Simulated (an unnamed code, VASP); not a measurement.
## ZnSnN2 in VASP and in the unnamed code

```
Zn Sn N
1.0
     4.05232    0.00000    0.00000
    -2.02616    3.50942    0.00000
     0.00000    0.00000    4.79445
Zn Sn N
1 1 2
Direct
  0.00000 0.00000 0.00000
  0.66667 0.33333 0.00000
  0.00000 0.00000 0.63770
  0.00000 0.00000 0.36230
```

Alike in both runs: task relaxation of cell and atoms; functional PBE; k mesh 6 × 6 × 4; occupations gaussian, width 0.1 eV; no spin polarisation.

|  | VASP | unnamed code |
| --- | --- | --- |
| version | VASP 6.6.1 | unnamed code |
| potentials or method | VASP PAW PBE potentials, release 64 (Zn, Sn_d, N), cutoff 600 eV | scalar-relativistic, plane waves, PAW |
| valence electrons in the cell | 36 | 36 |

VASP gave:

- gap on the k mesh at the Fermi level, each at its own relaxed structure (eV): none
- relaxed volume (Å³/atom): 28.64
- relaxed cell length with the largest relative difference (Å): 6.338

Task: Estimate the unnamed code's values.

Result: gap on the k mesh at the Fermi level, each at its own relaxed structure (eV): none; relaxed volume (Å³/atom): 40.77; relaxed cell length with the largest relative difference (Å): 9.088.

A gap of «none» marks a metal or a gap that the smearing closes. One of these differences is far larger than is usual between the two programs; its cause wasn't traced.

Noted on VASP's run: the volume moved by over 15 %.

How long it took:

|  | VASP | unnamed code |
| --- | --- | --- |
| wall time | not given | 202 s |
| run on | 1 core | 1 thread |
| processor | Intel Xeon 6975P-C (Granite Rapids) | Intel Xeon at 2.7 GHz |
| launch command | `mpirun -np 1 vasp_std > vasp.out` | `dft run input.yaml --threads 1 --pin off --max-ram 2560MiB --backend cpu --events-out ev --progress --plain --runs-dir out` |

Each time is that of a single run on a host shared with other jobs, which can slow it. The unnamed code's time covers its whole relaxation, of 32 steps. The unnamed code was a development build.
